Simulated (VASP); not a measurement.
Au, 4 atoms in the cell. The cell holds a slab with vacuum, 4 atoms: a = 2.878 Å, b = 2.878 Å, c = 19.049 Å, α = 90.00°, β = 90.00°, γ = 60.00°. 

```yaml
Program: VASP 6.6.1
Task: single point
Functional: PBE
Potentials_or_basis: VASP PAW PBE potentials, release 64 (Au)
Cutoff: 400 eV
k_mesh: 8 × 8 × 1
Occupations: methfessel-paxton, width 0.15 eV
Spin: no spin polarisation
Dipole_correction: yes
Further_INCAR_settings: ALGO = Normal; EDIFF = 1e-06; NBANDS = 30; NELMDL = -8
```

Potentials or basis: VASP PAW PBE potentials, release 64 (Au).

Run with:

```bash
$ cat potpaw_PBE.64/Au/POTCAR > POTCAR
$ mpirun -np 1 vasp_std > vasp.out
```

Hardware: 1 thread of Intel Xeon 8481C (shared host).

Problem. How long does it take, and how much memory?

Solution. Run time: 36 s on 1 thread of Intel Xeon 8481C, on a shared host, peak memory 0.22 GiB. Counts: scf iterations 21, k points 10.
